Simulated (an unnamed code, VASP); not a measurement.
## Hf5TiN6: VASP beside the unnamed code

Contents of INCAR:

```
SYSTEM = Hf5TiN6
  PREC = Accurate
  ENCUT = 520
  EDIFF = 1E-6
  ISMEAR = 0
  SIGMA = 0.1
  LREAL = .FALSE.
  LASPH = .TRUE.
  NELM = 60
  ALGO = Normal
  ISIF = 2
  LWAVE = .FALSE.
  LCHARG = .FALSE.
  GGA = PE
  NBANDS = 58
```

KPOINTS

```
Automatic mesh
0
G
  6 6 1
  0 0 0
```

POSCAR

```
Hf5TiN6
1.0
    3.1286010000      0.0000000000      0.0000000000
   -1.5643005000      2.7094479000      0.0000000000
    0.0000000000      0.0000000000     16.2055983000
Hf Ti N
5 1 6
Direct
    0.3333333000      0.6666667000      0.1614430000
    0.3333333000      0.6666667000      0.5000000000
    0.3333333000      0.6666667000      0.8385570000
    0.0000000000      0.0000000000      0.3307730000
    0.0000000000      0.0000000000      0.6692270000
    0.0000000000      0.0000000000      0.0000000000
    0.6666667000      0.3333333000      0.9214320000
    0.6666667000      0.3333333000      0.2468210000
    0.6666667000      0.3333333000      0.5843810000
    0.6666667000      0.3333333000      0.0785680000
    0.6666667000      0.3333333000      0.4156190000
    0.6666667000      0.3333333000      0.7531790000
```

Input for the unnamed code:

```yaml
crystal:
  lattice:
    - [3.128601, 0.0, 0.0]
    - [-1.5643005, 2.7094479, 0.0]
    - [0.0, 0.0, 16.2055983]
  atoms:
    - { symbol: Hf, position: [0.3333333, 0.6666667, 0.161443] }
    - { symbol: Hf, position: [0.3333333, 0.6666667, 0.5] }
    - { symbol: Hf, position: [0.3333333, 0.6666667, 0.838557] }
    - { symbol: Hf, position: [0.0, 0.0, 0.330773] }
    - { symbol: Hf, position: [0.0, 0.0, 0.669227] }
    - { symbol: Ti, position: [0.0, 0.0, 0.0] }
    - { symbol: "N", position: [0.6666667, 0.3333333, 0.921432] }
    - { symbol: "N", position: [0.6666667, 0.3333333, 0.246821] }
    - { symbol: "N", position: [0.6666667, 0.3333333, 0.584381] }
    - { symbol: "N", position: [0.6666667, 0.3333333, 0.078568] }
    - { symbol: "N", position: [0.6666667, 0.3333333, 0.415619] }
    - { symbol: "N", position: [0.6666667, 0.3333333, 0.753179] }
basis:
  ecutwfc: 420
kpoints:
  mp_grid: { grid: [6, 6, 1] }
hamiltonian:
  xc: pbe
scf:
  occupations: { method: gaussian, width: 0.1 }
  lower_state_search: "off"
output:
  forces: true
  stress: true
  eigenvalues: true
```

Alike in both runs: task single point; functional PBE; k mesh 6 × 6 × 1; occupations gaussian, width 0.1 eV; no spin polarisation.

|  | VASP | unnamed code |
| --- | --- | --- |
| version | VASP 6.6.1 | unnamed code |
| potentials or method | VASP PAW PBE potentials, release 64 (Hf_pv, Ti_sv, N) | scalar-relativistic, plane waves, PAW |
| plane-wave cutoff (eV) | 520 | 420 |
| valence electrons in the cell | 92 | 172 |

VASP gave:

| Property | Result |
| --- | --- |
| gap on the k mesh at the Fermi level (eV) | none |
| pressure (GPa) | -2.1 |
| traceless stress, the component that is largest in VASP (GPa) | 1.72 |
| rms of the force components (eV/Å) | 0.037 |

Problem. Which values does the unnamed code return?

Solution. gap on the k mesh at the Fermi level (eV): none; pressure (GPa): -0.2; traceless stress, the component that is largest in VASP (GPa): 1.70; rms of the force components (eV/Å): 0.030.

Atom by atom the forces differ by 0.027 eV/Å (rms over components). A gap of «none» marks a metal or a gap that the smearing closes. The functional is the same, so the differences come from potentials, cutoffs and numerics. VASP's potentials hold 92 valence electrons a cell and the unnamed code's 172, so a difference there can come from the potentials and not from the codes.

The k mesh is coarse, so the values compare programs but aren't converged. Spin-orbit coupling is off throughout.

Time and hardware:

- unnamed code: 2.5 s of wall time on 4 threads of an Intel Xeon Platinum 8259CL (Skylake/Cascade Lake), started by `dft run input.yaml --threads 4 --pin off --max-ram 8192MiB --backend cpu --events-out ev --progress --plain --runs-dir out`.

Each time is that of a single run on a host shared with other jobs, which can slow it. A time includes anything else that the run computed. The unnamed code was a development build. These times show the scale of the cost.
